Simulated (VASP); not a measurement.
## MgZrH4: single point with PBE

The system is MgZrH4.

```
Mg Zr H
1.0
     3.24081    0.00000    0.00000
     0.00000    3.24081    0.00000
     0.00000    0.00000    5.05583
Mg Zr H
1 1 4
Direct
  0.00000 0.00000 0.00000
  0.50000 0.50000 0.50000
  0.50000 0.00000 0.24176
  0.50000 0.00000 0.75824
  0.00000 0.50000 0.24176
  0.00000 0.50000 0.75824
```

The cell was generated, and may not be a known phase.

- Program: VASP 6.6.1
- Task: single point
- Functional: PBE
- Potentials or basis: VASP PAW PBE potentials, release 64 (Mg, Zr_sv, H)
- Cutoff: 600 eV
- k mesh: 6 × 6 × 4
- Occupations: gaussian, width 0.1 eV
- Spin: no spin polarisation

```yaml
Pressure: 0.4 GPa
Largest_force: 0.126 eV/Å
Band_gap_on_the_k_mesh: zero (bands 9 and 10 overlap by 0.87 eV)
```

Forces on the atoms (eV/Å):
```
Mg   0.000  0.000  0.000
Zr   0.000  0.000  0.000
H    0.000  0.000  0.126
H    0.000  0.000 -0.126
H    0.000  0.000  0.126
H    0.000  0.000 -0.126
```

Stress tensor (GPa, compression positive):
```
 1.83  0.00  0.00
 0.00  1.83  0.00
 0.00  0.00 -2.56
```

Levels at points of the mesh, in eV from the Fermi level:
| k point | band 7 | band 8 | band 9 | band 10 | band 11 | band 12 |
| --- | --- | --- | --- | --- | --- | --- |
| (0.00, 0.00, 0.00) | -4.63 | -2.49 | -0.16 | 1.72 | 1.72 | 3.21 |
| (0.50, 0.00, 0.00) | -5.92 | -3.35 | -1.17 | 1.47 | 2.27 | 3.11 |
| (0.50, 0.50, 0.00) | -5.03 | -5.03 | -3.01 | -0.69 | 3.64 | 4.10 |
| (0.00, 0.00, 0.50) | -4.22 | -1.68 | -0.81 | 1.43 | 1.43 | 3.66 |
| (0.50, 0.00, 0.50) | -5.65 | -4.73 | 0.14 | 1.51 | 2.08 | 2.80 |
| (0.50, 0.50, 0.50) | -3.48 | -3.48 | -2.68 | 1.18 | 1.26 | 1.85 |

Run time: 33 s on 1 thread of Intel(R) Xeon(R) Processor (Emerald Rapids), with other jobs on the host, peak memory 0.2 GiB.
